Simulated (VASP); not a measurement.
# H16SO10 in VASP: further runs, part 2 of 2

VASP 6.6.1. Earlier steps stand in the parts before.

## (4) Single point, r2SCAN+D3(BJ)

The input, POSCAR:

```
H16SO10
1.0
    7.4180710000      0.0000000000      0.0000000000
    0.0000000000      7.4180710000      0.0000000000
    0.0000000000      0.0000000000      7.4180710000
O H S
10 16 1
Direct
    0.8962437809      0.5558857552      0.1167958624
    0.4989167669      0.5781422151      0.6453025322
    0.4533119190      0.8825474979      0.3822287492
    0.4834006037      0.0294550969      0.7758081582
    0.2713239062      0.1351294696      0.0570363913
    0.7257951562      0.2910190533      0.6942370867
    0.7579868136      0.6927272602      0.4029888633
    0.1631960654      0.8893686782      0.5641898008
    0.3160525155      0.5625047266      0.2075202570
    0.3855988976      0.2760151527      0.3809885346
    0.8024727722      0.4897904051      0.0537740876
    0.9769116526      0.5692585040      0.0127796027
    0.5927282173      0.6579068871      0.5811349069
    0.4423252352      0.5565463043      0.5343437667
    0.3282794139      0.8571905014      0.4268899556
    0.3972865722      0.9610989164      0.3002128181
    0.4346278163     -0.0156509691      0.6679094875
    0.5788432060      0.1131291410      0.7487256458
    0.1577229444      0.1048520566      0.0155835661
    0.3456019766      0.1514679490     -0.0579395910
    0.6573137410      0.3982302138      0.6608591371
    0.7500332634      0.2204211850      0.5934426888
    0.6466101497      0.7538617519      0.3536229297
    0.8173283863      0.6584461109      0.2885790659
    0.0690880419      0.8155085062      0.5430252690
    0.1249111797      1.0061915018      0.5231683547
    0.4059950356      0.3894678280      0.2242361929
```

The input, INCAR.step1:

```
SYSTEM = H16SO10
  PREC = Accurate
  ENCUT = 580
  ISMEAR = -1
  SIGMA = 0.05
  LREAL = .FALSE.
  LASPH = .TRUE.
  NELM = 120
  NBANDS = 60
  GGA = PE
  ALGO = Normal
  EDIFF = 1E-5
  LWAVE = .TRUE.
  LCHARG = .FALSE.
  GGA_COMPAT = .FALSE.
```

The input, INCAR.step2:

```
SYSTEM = H16SO10
  PREC = Accurate
  ENCUT = 580
  EDIFF = 1E-6
  ISMEAR = -1
  SIGMA = 0.05
  LREAL = .FALSE.
  LASPH = .TRUE.
  NELM = 120
  ALGO = Normal
  ISIF = 2
  LWAVE = .FALSE.
  LCHARG = .FALSE.
  METAGGA = R2SCAN
  LMIXTAU = .TRUE.
  IVDW = 12
  VDW_S6 = 1.0
  VDW_S8 = 0.78981345
  VDW_A1 = 0.49484001
  VDW_A2 = 5.73083694
  NBANDS = 60
  ISTART = 1
  GGA_COMPAT = .FALSE.
```

The input, KPOINTS:

```
Automatic mesh
0
G
  1 1 1
  0 0 0
```

Potentials or basis: VASP PAW PBE potentials, release 64 (O, H, S).

Command:

```
> cat potpaw_PBE.64/O/POTCAR potpaw_PBE.64/H/POTCAR potpaw_PBE.64/S/POTCAR > POTCAR
> cp INCAR.step1 INCAR
> mpirun -np 1 vasp_gam > vasp.out
> cp INCAR.step2 INCAR
> mpirun -np 1 vasp_gam > vasp.out
```

OUTCAR:

```text
SYSTEM = H16SO10
   PREC = Accurate
   ENCUT = 580
   EDIFF = 1E-6
   ISMEAR = -1
   LREAL = .FALSE.
   LASPH = .TRUE.
   NELM = 120
   ISIF = 2
   METAGGA = R2SCAN
   IVDW = 12
   ISTART = 1
 IVDW          = 12

 ion  position               nearest neighbor table
   1  0.896  0.556  0.117-  11 0.97  12 0.98
   2  0.499  0.578  0.645-  14 0.94  13 1.03
   3  0.453  0.883  0.382-  16 0.94  15 1.00
   4  0.483  0.029  0.776-  17 0.94  18 0.96
   5  0.271  0.135  0.057-  19 0.92  20 1.02
   6  0.726  0.291  0.694-  22 0.93  21 0.98
   7  0.758  0.693  0.403-  24 0.99  23 1.01
   8  0.163  0.889  0.564-  25 0.90  26 0.96
   9  0.316  0.563  0.208-  27 1.45
  10  0.386  0.276  0.381-  27 1.44
  11  0.802  0.490  0.054-   1 0.97
  12  0.977  0.569  0.013-   1 0.98
  13  0.593  0.658  0.581-   2 1.03
  14  0.442  0.557  0.534-   2 0.94
[... 10 lines left out ...]
  25  0.069  0.816  0.543-   8 0.90
  26  0.125  0.006  0.523-   8 0.96
  27  0.406  0.389  0.224-  10 1.44   9 1.45

  LATTYP: Found a simple cubic cell.
 ALAT       =     7.4180710000

  Lattice vectors:

 A1 = (   7.4180710000,   0.0000000000,   0.0000000000)
 A2 = (   0.0000000000,   7.4180710000,   0.0000000000)
 A3 = (   0.0000000000,   0.0000000000,   7.4180710000)

Analysis of symmetry for initial positions (statically):
=====================================================================
 Subroutine PRICEL returns:
 Original cell was already a primitive cell.

 Routine SETGRP: Setting up the symmetry group for a
 simple cubic supercell.

 Subroutine GETGRP returns: Found  1 space group operations
 (whereof  1 operations were pure point group operations)
 out of a pool of 48 trial point group operations.

The static configuration has the point symmetry C_1 .

Analysis of symmetry for dynamics (positions and initial velocities):
=====================================================================
[... 159 lines left out ...]
  Thomas-Fermi vector in A             =   2.087925
   LORBIT       =      0    0 simple, 1 ext, 2 COOP (PROOUT), +10 PAW based schemes
   METAGGA = R2SCAN    functional components
   LHFCALC =     F    Hartree Fock is set to
   AEXX    =    0.0000 exact exchange contribution
   IVDW    =    12    specifies the selected vdW correction
   LEPSILON=     F    determine dielectric tensor
   LRPA    =     F    only Hartree local field effects (RPA)
 non-spin polarized calculation
  energy-cutoff  :      580.00
  volume of cell :      408.20
 maximum number of plane-waves:      6519
 NGX is ok and might be reduce to    60

 number of electron      81.9999995 magnetization

 Free energy of the ion-electron system (eV)
  ---------------------------------------------------
  ext. energy  EPLUGINS =         0.00000000
  ---------------------------------------------------
  free energy    TOTEN  =      -147.05698703 eV

  energy without entropy =     -147.05698703  energy(sigma->0) =     -147.05698703

 E-fermi :  -3.2042     XC(G=0):  -5.6981

 val. band max:       -4.4746198731   @ k =   0.0000   0.0000   0.0000
 cond. band min:      -1.0859652674   @ k =   0.0000   0.0000   0.0000
 fundamental gap:      3.3886546057
 Fermi energy:        -3.2041946098

 k-point     1 :       0.0000    0.0000    0.0000
  band No.  band energies     occupation
      1     -27.2371      2.00000
      2     -25.6529      2.00000
      3     -24.9972      2.00000
      4     -24.9048      2.00000
      5     -24.5022      2.00000
      6     -24.3337      2.00000
[... 45 lines left out ...]
     52       5.3897      0.00000
     53       5.5126      0.00000
 [bands above 53 left out]

------------------------ aborting loop because EDIFF is reached ----------------------------------------

 Edisp (eV)   -0.39122

 E8    (eV) :    -0.0630

  FORCE on cell =-STRESS in cart. coord.  units (eV):
  Direction    XX          YY          ZZ          XY          YZ          ZX
  --------------------------------------------------------------------------------------
  -------------------------------------------------------------------------------------
  Total       4.05389     1.54838     2.96249     3.24033     2.78087     1.24187
  in kB      15.91144     6.07735    11.62773    12.71823    10.91485     4.87433
  external pressure =       11.21 kB  Pullay stress =        0.00 kB

 VOLUME and BASIS-vectors are now :
 -----------------------------------------------------------------------------
  energy-cutoff  :      580.00
  volume of cell :      408.20
      direct lattice vectors                 reciprocal lattice vectors
     7.418071000  0.000000000  0.000000000     0.134805935  0.000000000  0.000000000
     0.000000000  7.418071000  0.000000000     0.000000000  0.134805935  0.000000000
     0.000000000  0.000000000  7.418071000     0.000000000  0.000000000  0.134805935

 POSITION                                       TOTAL-FORCE (eV/Angst)
 -----------------------------------------------------------------------------------
      6.64840      4.12360      0.86640         0.371104     -0.673385     -1.961887
      3.70100      4.28870      4.78690         2.457203      1.706349     -0.299911
      3.36270      6.54680      2.83540        -1.023857     -0.622422      0.690810
      3.58590      0.21850      5.75500        -0.091855      0.250243      1.828936
      2.01270      1.00240      0.42310         2.810576      1.045871     -0.543497
      5.38400      2.15880      5.14990         0.219497      0.551796      2.002323
[... 19 lines left out ...]
      0.92660      0.04593      3.88090        -0.058135      0.316203      0.066449
      3.01170      2.88910      1.66340         0.462612      0.243282     -0.637600
 -----------------------------------------------------------------------------------
    total drift:                                0.000403     -0.000107     -0.000015

  FREE ENERGIE OF THE ION-ELECTRON SYSTEM (eV)
  ---------------------------------------------------
  free  energy   TOTEN  =      -147.4482045368 eV

  energy  without entropy=     -147.4482045368  energy(sigma->0) =     -147.44820454
```

OUTCAR.step1:

```text
SYSTEM = H16SO10
   PREC = Accurate
   ENCUT = 580
   ISMEAR = -1
   LREAL = .FALSE.
   LASPH = .TRUE.
[... 332 lines left out ...]
      5.38400      2.15880      5.14990         0.414311      0.397920      2.427963
[... 19 lines left out ...]
      0.92660      0.04593      3.88090        -0.187179      0.648835     -0.045743
      3.01170      2.88910      1.66340         0.800514      0.010685     -1.199871
 -----------------------------------------------------------------------------------
    total drift:                                0.002049     -0.000052     -0.005448

  FREE ENERGIE OF THE ION-ELECTRON SYSTEM (eV)
  ---------------------------------------------------
  free  energy   TOTEN  =      -131.9271864582 eV

  energy  without entropy=     -131.9271864582  energy(sigma->0) =     -131.92718646
```

OSZICAR.step1:

```text
N       E                     dE             d eps       ncg     rms          rms(c)
DAV:   1     0.756531110285E+03    0.75653E+03   -0.44971E+04   128   0.132E+03
DAV:   2    -0.566326973832E+02   -0.81316E+03   -0.77787E+03   160   0.305E+02
DAV:   3    -0.146477511865E+03   -0.89845E+02   -0.89294E+02   140   0.111E+02
DAV:   4    -0.148145327024E+03   -0.16678E+01   -0.16615E+01   152   0.169E+01
DAV:   5    -0.148174747429E+03   -0.29420E-01   -0.29385E-01   152   0.217E+00    0.427E+01
DAV:   6    -0.132633156117E+03    0.15542E+02   -0.54017E+01   136   0.299E+01    0.241E+01
DAV:   7    -0.132203164692E+03    0.42999E+00   -0.33235E+00   160   0.805E+00    0.942E+00
DAV:   8    -0.131962285398E+03    0.24088E+00   -0.34460E-01   152   0.316E+00    0.202E+00
DAV:   9    -0.131927686682E+03    0.34599E-01   -0.59900E-02   152   0.126E+00    0.614E-01
DAV:  10    -0.131926645042E+03    0.10416E-02   -0.10135E-02   144   0.570E-01    0.297E-01
DAV:  11    -0.131926877125E+03   -0.23208E-03   -0.40500E-03   144   0.443E-01    0.898E-02
DAV:  12    -0.131927294391E+03   -0.41727E-03   -0.24024E-03   152   0.271E-01    0.843E-02
DAV:  13    -0.131927292051E+03    0.23402E-05   -0.37754E-04   128   0.105E-01    0.411E-02
DAV:  14    -0.131927193879E+03    0.98172E-04   -0.13598E-04   136   0.676E-02    0.187E-02
DAV:  15    -0.131927186458E+03    0.74209E-05   -0.35089E-05   144   0.309E-02
   1 F= -.13192719E+03 E0= -.13192719E+03  d E =-.167997E-10
```

It took 4.1 min on 1 thread of Intel Xeon 8481C, shared host; peak memory 0.53 GiB.

What came out:

- Free energy: -147.4482 eV
- Pressure: 1.1 GPa
- Largest force: 4.472 eV/Å
- Dispersion energy per atom: -0.014 eV

Forces on the atoms (eV/Å):
```
O    0.371 -0.673 -1.962
O    2.457  1.706 -0.300
O   -1.024 -0.622  0.691
O   -0.092  0.250  1.829
O    2.811  1.046 -0.543
O    0.219  0.552  2.002
O   -1.043  0.770 -1.099
O    2.625  2.488  0.724
O   -0.089 -1.045  0.601
O   -0.339  0.842  0.167
H   -0.380 -0.042  0.489
H    0.194  0.378  0.893
H   -0.640 -0.931  1.716
H   -1.678 -0.943 -1.066
H    0.996 -1.016  1.104
H    0.665  1.708 -2.163
H   -0.350 -0.471 -1.263
H    0.274  0.511 -0.281
H   -2.328 -0.542 -0.771
H   -0.585 -1.018  1.040
H   -0.460  0.157 -0.257
H    0.362 -0.647 -1.786
H    0.928 -0.120  0.806
H    0.160 -0.147  0.685
H   -3.459 -2.749 -0.685
H   -0.058  0.316  0.066
S    0.463  0.243 -0.638
```

Stress tensor (GPa, compression positive):
```
1.59 1.27 0.49
1.27 0.61 1.09
0.49 1.09 1.16
```

Caveat: the k points lie up to 0.85 Å⁻¹ apart, too coarse for converged energies, forces and pressures; the atoms stand as in a frame of molecular dynamics; the PAW data sets were made with another functional, which shifts forces and pressure a little.

## (5) Single point, r2SCAN+D3(BJ)

The input, POSCAR:

```
H16SO10
1.0
    7.4180710000      0.0000000000      0.0000000000
    0.0000000000      7.4180710000      0.0000000000
    0.0000000000      0.0000000000      7.4180710000
O H S
10 16 1
Direct
    0.8674761943      0.5604152346      0.0887562279
    0.5449395133      0.5605095988      0.6388048861
    0.4415568414      0.8806197730      0.3950218325
    0.5149047508      0.0139254531      0.8156837539
    0.2654868092      0.1425842379      0.0676995408
    0.7748914779      0.2924210351      0.7265365888
    0.7505590065      0.7291787852      0.3939433850
    0.1235226786      0.8972952672      0.5837905838
    0.2504694280      0.5147834255      0.2027616074
    0.4152966452      0.2878376333      0.3594330656
    0.7726941411      0.5037563000      0.0143163903
    0.9930074813      0.5194611915      0.0656235294
    0.6338440276      0.6153351727      0.5572203340
    0.4522739133      0.4800843777      0.5912318715
    0.3482576535      0.8399353417      0.4670351632
    0.4474074190      1.0090359070      0.3561572813
    0.5098630089     -0.0778369471      0.7199041368
    0.5960174822      0.0997563922      0.7595910042
    0.2007529990      0.2048241382     -0.0374625694
    0.3438629800      0.0581013582     -0.0125099908
    0.6773728642      0.3807728451      0.7243662133
    0.8264008258      0.3422857506      0.6132456807
    0.6541997239      0.8246213874      0.3810694182
    0.8069213681      0.6776694372      0.2855189712
    0.0020086084      0.8780449796      0.5377543569
    0.1444445598      1.0209662323      0.5642841650
    0.3983110973      0.3935928896      0.1908986851
```

INCAR.step1 is that of step 4.

INCAR.step2 is that of step 4.

KPOINTS is that of step 4.

Potentials or basis: VASP PAW PBE potentials, release 64 (O, H, S).

Command:

```
> cat potpaw_PBE.64/O/POTCAR potpaw_PBE.64/H/POTCAR potpaw_PBE.64/S/POTCAR > POTCAR
> cp INCAR.step1 INCAR
> mpirun -np 1 vasp_gam > vasp.out
> cp INCAR.step2 INCAR
> mpirun -np 1 vasp_gam > vasp.out
```

OUTCAR:

```text
SYSTEM = H16SO10
   PREC = Accurate
   ENCUT = 580
   EDIFF = 1E-6
   ISMEAR = -1
   LREAL = .FALSE.
   LASPH = .TRUE.
   NELM = 120
   ISIF = 2
   METAGGA = R2SCAN
   IVDW = 12
   ISTART = 1
 IVDW          = 12

 ion  position               nearest neighbor table
   1  0.867  0.560  0.089-  11 0.99  12 0.99
   2  0.545  0.561  0.639-  14 0.98  13 0.98
   3  0.442  0.881  0.395-  15 0.92  16 1.00
   4  0.515  0.014  0.816-  18 0.97  17 0.98
   5  0.265  0.143  0.068-  19 1.03  20 1.04  27 2.30
   6  0.775  0.292  0.727-  21 0.98  22 0.99
   7  0.751  0.729  0.394-  24 0.98  23 1.01
   8  0.124  0.897  0.584-  26 0.94  25 0.97
   9  0.250  0.515  0.203-  27 1.42
  10  0.415  0.288  0.359-  27 1.48
  11  0.773  0.504  0.014-   1 0.99
  12  0.993  0.519  0.066-   1 0.99
  13  0.634  0.615  0.557-   2 0.98
  14  0.452  0.480  0.591-   2 0.98
[... 10 lines left out ...]
  25  0.002  0.878  0.538-   8 0.97
  26  0.144  0.021  0.564-   8 0.94
  27  0.398  0.394  0.191-   9 1.42  10 1.48   5 2.30

  LATTYP: Found a simple cubic cell.
 ALAT       =     7.4180710000

  Lattice vectors:

[... 208 lines left out ...]
 fundamental gap:      3.4170474031
 Fermi energy:        -3.2357205880

 k-point     1 :       0.0000    0.0000    0.0000
  band No.  band energies     occupation
      1     -27.4602      2.00000
      2     -24.7612      2.00000
      3     -24.5170      2.00000
      4     -24.4045      2.00000
      5     -24.3298      2.00000
      6     -24.0397      2.00000
[... 45 lines left out ...]
     52       5.0617      0.00000
     53       5.2789      0.00000
 [bands above 53 left out]

------------------------ aborting loop because EDIFF is reached ----------------------------------------

 Edisp (eV)   -0.38683

 E8    (eV) :    -0.0618

  FORCE on cell =-STRESS in cart. coord.  units (eV):
  Direction    XX          YY          ZZ          XY          YZ          ZX
  --------------------------------------------------------------------------------------
  -------------------------------------------------------------------------------------
  Total      -2.65116    -4.31659    -6.03622    -1.49198     1.01306    -0.24903
  in kB     -10.40577   -16.94255   -23.69204    -5.85600     3.97623    -0.97744
  external pressure =      -17.01 kB  Pullay stress =        0.00 kB

 VOLUME and BASIS-vectors are now :
 -----------------------------------------------------------------------------
  energy-cutoff  :      580.00
  volume of cell :      408.20
      direct lattice vectors                 reciprocal lattice vectors
     7.418071000  0.000000000  0.000000000     0.134805935  0.000000000  0.000000000
     0.000000000  7.418071000  0.000000000     0.000000000  0.134805935  0.000000000
     0.000000000  0.000000000  7.418071000     0.000000000  0.000000000  0.134805935

 POSITION                                       TOTAL-FORCE (eV/Angst)
 -----------------------------------------------------------------------------------
      6.43500      4.15720      0.65840         0.203534     -0.298958     -0.136714
      4.04240      4.15790      4.73870        -0.577361     -0.415561      1.608456
      3.27550      6.53250      2.93030         3.260110      1.883482     -2.343122
      3.81960      0.10330      6.05080        -0.180760     -0.676397     -0.924497
      1.96940      1.05770      0.50220        -0.279471      0.007024     -3.587521
      5.74820      2.16920      5.38950         0.532853      0.568278     -1.334463
[... 19 lines left out ...]
      1.07150      0.15553      4.18590         0.270257      1.299988     -0.160688
      2.95470      2.91970      1.41610         0.569378     -1.705371      2.310748
 -----------------------------------------------------------------------------------
    total drift:                               -0.000791     -0.001625      0.001786

  FREE ENERGIE OF THE ION-ELECTRON SYSTEM (eV)
  ---------------------------------------------------
  free  energy   TOTEN  =      -147.9822501906 eV

  energy  without entropy=     -147.9822501905  energy(sigma->0) =     -147.98225019
```

Run time: 4.8 min. Hardware: 1 thread of Intel Xeon 8481C, shared host; peak memory 0.53 GiB.

What came out:

| Quantity | Value |
| --- | --- |
| Free energy | -147.9823 eV |
| Pressure | -1.7 GPa |
| Largest force | 4.435 eV/Å |
| Dispersion energy per atom | -0.014 eV |

Forces on the atoms (eV/Å):
```
O    0.204 -0.299 -0.137
O   -0.577 -0.416  1.608
O    3.260  1.883 -2.343
O   -0.181 -0.676 -0.924
O   -0.279  0.007 -3.588
O    0.533  0.568 -1.334
O    0.289  0.503  0.892
O   -0.587 -1.109  0.142
O   -0.946  0.824 -0.768
O    0.670  0.627 -1.191
H    1.518  0.199  0.298
H   -1.621  0.172 -0.077
H   -0.413 -0.286 -1.090
H    0.860  0.726 -0.675
H   -2.407  0.055  1.272
H   -1.134 -1.209  0.943
H   -0.292  0.157  0.791
H    0.375  0.476  0.325
H    0.609 -1.004  1.829
H   -0.406  1.090  1.115
H   -0.694  0.419  0.475
H    0.175 -0.979  0.864
H    0.623 -1.471 -0.488
H   -0.586  0.455 -0.102
H    0.168 -0.308  0.012
H    0.270  1.300 -0.161
S    0.569 -1.705  2.311
```

Caveat: the k points lie up to 0.85 Å⁻¹ apart, too coarse for converged energies, forces and pressures; the atoms stand as in a frame of molecular dynamics; the PAW data sets were made with another functional, which shifts forces and pressure a little.

## (6) Summary

```csv
cell,pressure (GPa),largest force (eV/Å)
"as given, atomic positions A",-0.1,3.79
"as given, atomic positions B",-0.7,3.32
"as given, atomic positions C",1.1,4.47
"as given, atomic positions D",-1.7,4.43
```

Alike in all rows: task single point; level r2SCAN+D3(BJ); potentials or basis VASP PAW PBE potentials, release 64 (O, H, S); no spin polarisation; k mesh 1 × 1 × 1; cutoff (eV) 580; smearing fermi-dirac 0.05 eV.

Caveats: all runs use coarse meshes; the PAW data sets were made with another functional, which shifts forces and pressure a little; the atoms stand as in a frame of molecular dynamics (at least some runs).

Absolute energies hang on the potentials; compare differences alone.
